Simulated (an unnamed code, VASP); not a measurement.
# Two plane-wave programs on BN

```
B N
1.0
     2.67075    0.00000    0.00000
    -1.33537    2.15498    0.00000
     0.00000    0.00000    5.78079
B N
2 2
Direct
  0.34586 0.69172 0.25000
  0.65414 0.30828 0.75000
  0.31728 0.63456 0.75000
  0.68272 0.36544 0.25000
```

Change from the starting cell: normal strain along x +0.0733, normal strain along z -0.1100.

Alike in both runs: functional LDA; k mesh 12 × 12 × 4; occupations gaussian, width 0.05 eV; no spin polarisation.

The unnamed code relaxed the structure, and its values are those at the end. VASP's run is a single point on that final structure, the one shown.

```csv
,VASP,unnamed code
version,VASP 6.6.1,unnamed code
potentials or method,"VASP PAW LDA potentials, release 64 (B, N), cutoff 520 eV","scalar-relativistic, plane waves, PAW"
valence electrons in the cell,16,16
```

The unnamed code gave:

```
gap on the k mesh at the Fermi level (eV) : 3.48
least direct gap on the mesh (eV)         : 3.58
pressure (GPa)                            : -22.9
rms of the force components (eV/Å)        : 0.001
```

Q: Which values does VASP return?

A: gap on the k mesh at the Fermi level (eV): 3.47; least direct gap on the mesh (eV): 3.58; pressure (GPa): -22.4; rms of the force components (eV/Å): 0.008.

LDA's correlation is that of Perdew and Zunger in VASP and of Perdew and Wang (1992) in the unnamed code. The unnamed code's warnings: stress scf threshold loose.

How long it took:

- unnamed code: 9.5 s of wall time on 1 thread of an Intel Xeon 6975P-C (Granite Rapids), started by `dft run input.yaml --threads 1 --pin off --max-ram 2048MiB --backend cpu --events-out ev --progress --plain --runs-dir out`.

Each time is that of a single run on a shared host, so it is rough. The unnamed code's time covers its whole relaxation, of 5 steps. The unnamed code was a development build.
